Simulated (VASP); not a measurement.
A run of VASP 6.6.1:

INCAR

```
SYSTEM = Ba
PREC = Accurate
ENCUT = 520
EDIFF = 1E-6
ISMEAR = -1
SIGMA = 0.05
LREAL = .FALSE.
LASPH = .TRUE.
NELM = 80
ALGO = Normal
ISIF = 2
LWAVE = .FALSE.
LCHARG = .TRUE.
GGA = PE
LELF = .TRUE.
LVHAR = .TRUE.
NBANDS = 11
```

KPOINTS

```
Automatic mesh
0
G
  13 13 13
  0 0 0
```

File POSCAR:

```
Ba
1.0
    3.9169717078      0.0000000000      0.0000000000
    0.0000000000      3.9169717078      0.0000000000
    0.0000000000      0.0000000000      3.9169717078
Ba
1
Direct
    0.0000000000      0.0000000000      0.0000000000
```

Potentials or basis: VASP PAW PBE potentials, release 64 (Ba_sv).

Launch:

```sh
$ cat potpaw_PBE.64/Ba_sv/POTCAR > POTCAR
$ mpirun -np 1 vasp_std > vasp.out
```

Hardware: 1 thread of Intel(R) Xeon(R) Platinum 8259CL CPU @ 2.50GHz (Skylake/Cascade Lake), with other jobs on the host.

Problem. How long does it take, and how much memory?

Solution. Run time: 36 s on 1 thread of Intel(R) Xeon(R) Platinum 8259CL CPU @ 2.50GHz (Skylake/Cascade Lake) (shared host), peak memory 0.2 GiB. Counts: scf iterations 11, k points 84.
